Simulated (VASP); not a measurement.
# Hf (Pm-3m) in VASP: single point with LDA

Aim: the single point of Hf with LDA.

Everything below comes from runs of VASP 6.6.1. Logs are shortened: lines on timing, memory, paths and dates and some standing lists are left out, and cuts for length are marked.

## (1) The cell of the first run

It takes space group Pm-3m (No. 221, cubic). The conventional cell has a = 4.407 Å, b = 4.407 Å, c = 4.407 Å, α = 90.00°, β = 90.00°, γ = 90.00°. Hf (site symmetry 4/mmm) has 8 Hf at 3.12 Å within 4.1 Å.

This isn't the form of Hf at room conditions, which is hcp.

## (2) Single point, LDA

File INCAR:

```
SYSTEM = Hf
PREC = Accurate
ENCUT = 500
EDIFF = 1E-6
ISMEAR = 1
SIGMA = 0.15
LREAL = .False.
LASPH = .True.
NELM = 120
ALGO = Normal
ISIF = 2
LWAVE = .False.
LCHARG = .False.
GGA = CA
NBANDS = 22
GGA_COMPAT = .False.
```

File KPOINTS:

```
Automatic mesh
0
Gamma
  5 5 5
  0 0 0
```

File POSCAR:

```
Hf
1.0
    4.4068820000      0.0000000000      0.0000000000
    0.0000000000      4.4068820000      0.0000000000
    0.0000000000      0.0000000000      4.4068820000
Hf
3
Direct
    0.0000000000      0.5000000000      0.5000000000
    0.5000000000      0.0000000000      0.5000000000
    0.5000000000      0.5000000000      0.0000000000
```

Potentials or basis: VASP PAW LDA potentials, release 64 (Hf_pv).

Run with:

```bash
> cat potpaw_LDA.64/Hf_pv/POTCAR > POTCAR
> mpirun -np 1 vasp_std > vasp.out
```

OUTCAR:

```text
SYSTEM = Hf
   PREC = Accurate
   ENCUT = 500
   EDIFF = 1E-6
   ISMEAR = 1
   LREAL = .False.
   LASPH = .True.
   NELM = 120
   ISIF = 2
   GGA = CA

 ion  position               nearest neighbor table
   1  0.000  0.500  0.500-   2 3.12   3 3.12   3 3.12   2 3.12   2 3.12   3 3.12   3 3.12   2 3.12

   2  0.500  0.000  0.500-   1 3.12   3 3.12   3 3.12   1 3.12   3 3.12   3 3.12   1 3.12   1 3.12

   3  0.500  0.500  0.000-   1 3.12   2 3.12   1 3.12   2 3.12   2 3.12   2 3.12   1 3.12   1 3.12

  LATTYP: Found a simple cubic cell.
 ALAT       =     4.4068820000

  Lattice vectors:

 A1 = (   4.4068820000,   0.0000000000,   0.0000000000)
 A2 = (   0.0000000000,   4.4068820000,   0.0000000000)
 A3 = (   0.0000000000,   0.0000000000,   4.4068820000)

Analysis of symmetry for initial positions (statically):
=====================================================================
 Subroutine PRICEL returns:
 Original cell was already a primitive cell.

 Routine SETGRP: Setting up the symmetry group for a
 simple cubic supercell.

 Subroutine GETGRP returns: Found 48 space group operations
 (whereof 48 operations were pure point group operations)
 out of a pool of 48 trial point group operations.

The static configuration has the point symmetry O_h .

Analysis of symmetry for dynamics (positions and initial velocities):
=====================================================================
 Subroutine PRICEL returns:
 Original cell was already a primitive cell.

 Routine SETGRP: Setting up the symmetry group for a
 simple cubic supercell.

 Subroutine GETGRP returns: Found 48 space group operations
 (whereof 48 operations were pure point group operations)
 out of a pool of 48 trial point group operations.

The dynamic configuration has the point symmetry O_h .

 Subroutine INISYM returns: Found 48 space group operations
 (whereof 48 operations are pure point group operations),
 and found     1 'primitive' translations

----------------------------------------------------------------------------------------

                                     Primitive cell

  volume of cell :      85.5843

  direct lattice vectors                    reciprocal lattice vectors
     4.406882000  0.000000000  0.000000000     0.226917807  0.000000000  0.000000000
     0.000000000  4.406882000  0.000000000     0.000000000  0.226917807  0.000000000
     0.000000000  0.000000000  4.406882000     0.000000000  0.000000000  0.226917807

  length of vectors
     4.406882000  4.406882000  4.406882000     0.226917807  0.226917807  0.226917807

  position of ions in fractional coordinates (direct lattice)
     0.000000000  0.500000000  0.500000000
     0.500000000  0.000000000  0.500000000
     0.500000000  0.500000000  0.000000000

  ion indices of the primitive-cell ions
   primitive index   ion index
                 1           1
                 2           2
                 3           3

----------------------------------------------------------------------------------------

 KPOINTS: Automatic mesh

Automatic generation of k-mesh.
 Grid dimensions read from file:
 generate k-points for:    5    5    5

 Generating k-lattice:

  Cartesian coordinates                     Fractional coordinates (reciprocal lattice)
     0.045383561  0.000000000  0.000000000     0.200000000  0.000000000  0.000000000
     0.000000000  0.045383561  0.000000000     0.000000000  0.200000000  0.000000000
     0.000000000  0.000000000  0.045383561     0.000000000  0.000000000  0.200000000

  Length of vectors
     0.045383561  0.045383561  0.045383561

  Shift w.r.t. Gamma in fractional coordinates (k-lattice)
     0.000000000  0.000000000  0.000000000

 Subroutine IBZKPT returns following result:
 ===========================================

 Found     10 irreducible k-points:

 Following reciprocal coordinates:
            Coordinates               Weight
  0.000000  0.000000  0.000000      1.000000
  0.200000  0.000000  0.000000      6.000000
  0.400000  0.000000  0.000000      6.000000
  0.200000  0.200000  0.000000     12.000000
  0.400000  0.200000  0.000000     24.000000
  0.400000  0.400000  0.000000     12.000000
  0.200000  0.200000  0.200000      8.000000
  0.400000  0.200000  0.200000     24.000000
  0.400000  0.400000  0.200000     24.000000
  0.400000  0.400000  0.400000      8.000000
   k-points           NKPTS =     10   k-points in BZ     NKDIM =     10   number of bands    NBANDS=     22
   number of dos      NEDOS =    301   number of ions     NIONS =      3
   total plane-waves  NPLWV =  32768
   dimension x,y,z NGX =    32 NGY =   32 NGZ =   32
   dimension x,y,z NGXF=    64 NGYF=   64 NGZF=   64
   ions per type =               3
   NGX,Y,Z   is equivalent  to a cutoff of  12.07, 12.07, 12.07 a.u.
   NGXF,Y,Z  is equivalent  to a cutoff of  24.14, 24.14, 24.14 a.u.
 SYSTEM =  Hf
   PREC   = accura    normal or accurate (medium, high low for compatibility)
   ISTART =      0    job   : 0-new  1-cont  2-samecut
   ICHARG =      2    charge: 1-file 2-atom 10-const
   ISPIN  =      1    spin polarized calculation?
   LNONCOLLINEAR =      F non collinear calculations
   LSORBIT =      F    spin-orbit coupling
   LASPH  =      T    aspherical Exc in radial PAW
   ENCUT  =  500.0 eV  36.75 Ry    6.06 a.u.   8.03  8.03  8.03*2*pi/ulx,y,z
   NELM   =    120;   NELMIN=  2; NELMDL= -5     # of ELM steps
   EDIFF  = 0.1E-05   stopping-criterion for ELM
   LREAL  =      F    real-space projection
   EDIFFG = 0.1E-04   stopping-criterion for IOM
   NSW    =      0    number of steps for IOM
   IBRION =     -1    ionic relax: 0-MD 1-quasi-New 2-CG
   NFREE  =      0    steps in history (QN), initial steepest desc. (CG)
   ISIF   =      2    stress and relaxation
   ISYM   =      2    0-nonsym 1-usesym 2-fastsym
   POTIM  = 0.5000    time-step for ionic-motion
   TEBEG  =    0.0;   TEEND  =   0.0 temperature during run
   PSTRESS=    0.0 pullay stress
   NELECT =      30.0000    total number of electrons
   NUPDOWN=      -1.0000    fix difference up-down
   EMIN   =  10.00;   EMAX   =-10.00  energy-range for DOS
   EFERMI =   0.00;   METHOD = LEGACY
   ISMEAR =     1;   SIGMA  =   0.15  broadening in eV -4-tet -1-fermi 0-gaus
   EFERMI_NEDOS =   21; number of points for ismear=-14 and -15
   IALGO  =     38    algorithm
   IMIX   =      4    mixing-type and parameters
     AMIX     =   0.40;   BMIX     =  1.00
     AMIX_MAG =   1.60;   BMIX_MAG =  1.00
  volume/ion in A,a.u.               =      28.53       192.52
  Fermi-wavevector in a.u.,A,eV,Ry     =   1.154296  2.181303 18.128390  1.332399
  Thomas-Fermi vector in A             =   2.290933
   LORBIT       =      0    0 simple, 1 ext, 2 COOP (PROOUT), +10 PAW based schemes
   GGA     = CA    functional components
   LHFCALC =     F    Hartree Fock is set to
   AEXX    =    0.0000 exact exchange contribution
   IVDW    =     0    specifies the selected vdW correction
   LEPSILON=     F    determine dielectric tensor
   LRPA    =     F    only Hartree local field effects (RPA)
 non-spin polarized calculation
 Methfessel and Paxton  Order N= 1 SIGMA  =   0.15
  energy-cutoff  :      500.00
  volume of cell :       85.58
 maximum number of plane-waves:      2188
   NGX = 17   NGY = 17   NGZ = 17

 number of electron      30.0000002 magnetization

 Free energy of the ion-electron system (eV)
  ---------------------------------------------------
  ext. energy  EPLUGINS =         0.00000000
  ---------------------------------------------------
  free energy    TOTEN  =       -28.97379854 eV

  energy without entropy =      -28.98093377  energy(sigma->0) =      -28.97617695

 E-fermi :   2.7617     XC(G=0): -10.2183

 val. band max:        2.7573896024   @ k =   0.4000   0.0000   0.0000
 cond. band min:       2.7791429905   @ k =   0.4000   0.2000   0.0000
 fundamental gap:      0.0217533881
 Fermi energy:         2.7617284740

 k-point     1 :       0.0000    0.0000    0.0000
  band No.  band energies     occupation
      1     -27.9342      2.00000
      2     -27.9342      2.00000
      3     -27.9342      2.00000
      4     -27.6185      2.00000
      5     -27.6185      2.00000
      6     -27.6185      2.00000
[... 14 lines left out ...]
     21       6.3320      0.00000
     22       6.3320      0.00000

 k-point     2 :       0.2000    0.0000    0.0000
  band No.  band energies     occupation
      1     -27.9021      2.00000
      2     -27.9021      2.00000
      3     -27.8861      2.00000
      4     -27.6297      2.00000
      5     -27.6297      2.00000
      6     -27.6224      2.00000
[... 14 lines left out ...]
     21       6.6003      0.00000
     22       6.6003      0.00000

 k-point     3 :       0.4000    0.0000    0.0000
  band No.  band energies     occupation
      1     -27.8336      2.00000
      2     -27.8336      2.00000
      3     -27.7708      2.00000
      4     -27.6628      2.00000
      5     -27.6628      2.00000
      6     -27.6286      2.00000
[... 14 lines left out ...]
     21       5.3400     -0.00000
     22       6.1474      0.00000

 k-point     4 :       0.2000    0.2000    0.0000
  band No.  band energies     occupation
      1     -27.9192      2.00000
      2     -27.8694      2.00000
      3     -27.8122      2.00000
      4     -27.6850      2.00000
      5     -27.6371      2.00000
      6     -27.5741      2.00000
[... 14 lines left out ...]
     21       6.3245      0.00000
     22       6.7928      0.00000

 k-point     5 :       0.4000    0.2000    0.0000
  band No.  band energies     occupation
      1     -27.8721      2.00000
      2     -27.7981      2.00000
      3     -27.7805      2.00000
      4     -27.7027      2.00000
      5     -27.6631      2.00000
      6     -27.5531      2.00000
[... 14 lines left out ...]
     21       5.3618     -0.00000
     22       6.1727      0.00000

 k-point     6 :       0.4000    0.4000    0.0000
  band No.  band energies     occupation
      1     -27.9249      2.00000
      2     -27.7894      2.00000
      3     -27.7182      2.00000
      4     -27.6942      2.00000
      5     -27.6670      2.00000
      6     -27.6428      2.00000
[... 14 lines left out ...]
     21       5.5526     -0.00000
     22       5.6556     -0.00000

 k-point     7 :       0.2000    0.2000    0.2000
  band No.  band energies     occupation
      1     -27.9498      2.00000
      2     -27.8132      2.00000
      3     -27.8132      2.00000
      4     -27.6517      2.00000
      5     -27.6517      2.00000
      6     -27.5475      2.00000
[... 14 lines left out ...]
     21       6.2729      0.00000
     22       6.5997      0.00000

 k-point     8 :       0.4000    0.2000    0.2000
  band No.  band energies     occupation
      1     -27.9179      2.00000
      2     -27.8244      2.00000
      3     -27.8172      2.00000
      4     -27.6643      2.00000
      5     -27.6622      2.00000
      6     -27.5568      2.00000
[... 14 lines left out ...]
     21       5.7442     -0.00000
     22       5.8607      0.00000

 k-point     9 :       0.4000    0.4000    0.2000
  band No.  band energies     occupation
      1     -27.9369      2.00000
      2     -27.8981      2.00000
      3     -27.8270      2.00000
      4     -27.7906      2.00000
      5     -27.5549      2.00000
      6     -27.5319      2.00000
[... 14 lines left out ...]
     21       5.7917      0.00000
     22       5.8505      0.00000

 k-point    10 :       0.4000    0.4000    0.4000
  band No.  band energies     occupation
      1     -28.0024      2.00000
      2     -27.9165      2.00000
      3     -27.9165      2.00000
      4     -27.9138      2.00000
      5     -27.4417      2.00000
      6     -27.4417      2.00000
[... 14 lines left out ...]
     21       5.8562      0.00000
     22       5.8571      0.00000

------------------------ aborting loop because EDIFF is reached ----------------------------------------

  FORCE on cell =-STRESS in cart. coord.  units (eV):
  Direction    XX          YY          ZZ          XY          YZ          ZX
  --------------------------------------------------------------------------------------
  -------------------------------------------------------------------------------------
  Total       -6.1373791     -6.1373791     -6.1373791     -0.0000000     -0.0000000      0.0000000
  in kB     -114.8945081   -114.8945081   -114.8945081     -0.0000000     -0.0000000      0.0000000
  external PRESSURE =    -114.8945081 kB  Pullay stress =       0.0000000 kB

 VOLUME and BASIS-vectors are now :
 -----------------------------------------------------------------------------
  energy-cutoff  :      500.00
  volume of cell :       85.58
      direct lattice vectors                 reciprocal lattice vectors
     4.406882000  0.000000000  0.000000000     0.226917807  0.000000000  0.000000000
     0.000000000  4.406882000  0.000000000     0.000000000  0.226917807  0.000000000
     0.000000000  0.000000000  4.406882000     0.000000000  0.000000000  0.226917807

 POSITION                                       TOTAL-FORCE (eV/Angst)
 -----------------------------------------------------------------------------------
      0.00000      2.20344      2.20344         0.000000      0.000000      0.000000
      2.20344      0.00000      2.20344         0.000000      0.000000      0.000000
      2.20344      2.20344      0.00000         0.000000      0.000000      0.000000
 -----------------------------------------------------------------------------------
    total drift:                                0.000000     -0.000000     -0.000000

  FREE ENERGIE OF THE ION-ELECTRON SYSTEM (eV)
  ---------------------------------------------------
  free  energy   TOTEN  =       -28.9737985395 eV

  energy  without entropy=      -28.9809337716  energy(sigma->0) =      -28.97617695
```

Wall time 8.4 s (1 thread of AMD EPYC 7R13 (Zen 3), shared host); peak memory 0.12 GiB.

What came out:

```yaml
Free_energy: -28.9738 eV
Pressure: -11.5 GPa
Band_gap_on_the_k_mesh: zero (bands 15 and 16 overlap by 2.01 eV)
```

Caveat: the cell stands under tension; spin-orbit coupling is left out, which moves the levels of the heavy elements.
